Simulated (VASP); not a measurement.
SrO:

```xyz
2
Lattice="0.0000 2.5663 2.5663 2.5663 0.0000 2.5663 2.5663 2.5663 0.0000" Properties=species:S:1:pos:R:3 pbc="T T T"
Sr    2.5663    2.5663    2.5663
O     0.0000    0.0000    0.0000
```

* Program: VASP 6.6.1
* Task: relaxation of volume and atoms at fixed shape
* Functional: PBE
* Potentials or basis: VASP PAW PBE potentials, release 64 (Sr_sv, O)
* Cutoff: 600 eV
* k mesh: 8 × 8 × 8
* Occupations: gaussian, width 0.01 eV
* Spin: no spin polarisation

At the start: pressure 3.8 GPa; volume 16.90 Å³/atom.

Problem. How do energy, volume and symmetry change on relaxing?

Solution. Over 3 steps the energy falls by 8.2 meV/atom and the volume is 17.62 Å³/atom (+4.2 %); space group Fm-3m (No. 225, to 0.1 Å) before and after.

The path:
```tsv
step	energy change (eV)	largest force (eV/Å)	pressure (GPa)	volume (Å³)
1	0.0000	0.0000	3.83	33.80
2	-0.0140	0.0000	-1.33	35.82
3	-0.0165	0.0000	0.01	35.23
```

Final structure:
```yaml
crystal:
  lattice:
    - [0.00000, 2.60197, 2.60197]
    - [2.60197, 0.00000, 2.60197]
    - [2.60197, 2.60197, 0.00000]
  atoms:
    - { symbol: Sr, position: [0.50000, 0.50000, 0.50000] }
    - { symbol: O, position: [0.00000, 0.00000, 0.00000] }
```

Time and hardware: the PBE cell relaxation behind this (2 atoms in its input) took 47 s of wall time on one MPI rank of Intel Xeon 8481C. Launch command: `mpirun -np 1 vasp_std > vasp.out`. The host was shared, so the time is rough.
